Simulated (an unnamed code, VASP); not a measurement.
# One calculation of Ag, two programs

INCAR

```
SYSTEM = Ag
PREC     = Accurate       ! precision mode
ENCUT    = 500            ! plane-wave cutoff, eV
EDIFF    = 1E-7           ! SCF threshold, eV
ISMEAR   = -1             ! smearing method
SIGMA    = 0.05           ! smearing width, eV
LREAL    = .FALSE.        ! projectors in reciprocal space
LASPH    = .TRUE.         ! aspherical terms in the spheres
NELM     = 120            ! most SCF steps
ALGO     = Normal         ! electronic algorithm
ISIF     = 3              ! what is computed and relaxed
LWAVE    = .FALSE.        ! write WAVECAR
LCHARG   = .FALSE.        ! write CHGCAR
IBRION   = 2              ! ionic algorithm
NSW      = 80             ! ionic steps
EDIFFG   = -0.01          ! ionic threshold
GGA_COMPAT= .FALSE.      
NELMIN   = 4
```

File KPOINTS:

```
regular mesh
0
G
  16 16 16
  0 0 0
```

POSCAR

```
Ag
1.0
    0.0000000000      2.0431000000      2.0431000000
    2.0431000000      0.0000000000      2.0431000000
    2.0431000000      2.0431000000      0.0000000000
Ag
1
Direct
    0.0000000000      0.0000000000      0.0000000000
```

Input for the unnamed code:

```yaml
crystal:
  lattice:
    - [0.0, 2.0431, 2.0431]
    - [2.0431, 0.0, 2.0431]
    - [2.0431, 2.0431, 0.0]
  atoms:
    - { symbol: Ag, position: [0.0, 0.0, 0.0] }
basis:
  ecutwfc: 420
  xc_grid: 2
hamiltonian:
  xc: lda
  pseudopotentials: { kind: paw, paw: { folder: soft_1 } }
kpoints:
  mp_grid: { grid: [16, 16, 16] }
scf:
  occupations: { method: fermi_dirac, width: 0.05 }
  max_iter: 150
output:
  forces: true
  stress: true
relax:
  f_tol: 0.01
  max_steps: 60
  cell: {}
checkpoint:
  write: "../lda.run"
  compress: false
  write_wavefunctions: false
  write_every: 100000
```

Alike in both runs: task relaxation of cell and atoms; functional LDA; k mesh 16 × 16 × 16; occupations fermi-dirac, width 0.05 eV; no spin polarisation.

|  | VASP | unnamed code |
| --- | --- | --- |
| version | VASP 6.6.1 | unnamed code |
| potentials or method | VASP PAW LDA potentials, release 64 (Ag), cutoff 500 eV | plane-wave PAW DFT |
| valence electrons in the cell | 11 | 19 |

```csv
,VASP,unnamed code,unnamed code less VASP
relaxed volume (Å³/atom),16.04,16.02,-0.015
relaxed cell length with the largest relative difference (Å),2.831,2.830,-0.0009
```

LDA's correlation is that of Perdew and Zunger in VASP and of Perdew and Wang (1992) in the unnamed code. VASP's potentials hold 11 valence electrons a cell and the unnamed code's 19, so a difference there can come from the potentials and not from the codes.

Time and hardware:

|  | unnamed code | VASP |
| --- | --- | --- |
| wall time | 3.2 s | not given |
| run on | 2 threads | 1 core |
| processor | AMD EPYC 7R13 (Zen 3) | Intel Xeon 8259CL |
| launch command | `dft run input.yaml --threads 2 --pin off --max-ram 30146MiB --backend cpu --events-out ev --progress --plain --runs-dir out` | `mpirun -np 1 vasp_std > vasp.out` |

Each time is that of a single run on a host shared with other jobs, which can slow it. The unnamed code's time covers its whole relaxation, of 5 steps. The unnamed code was a development build.
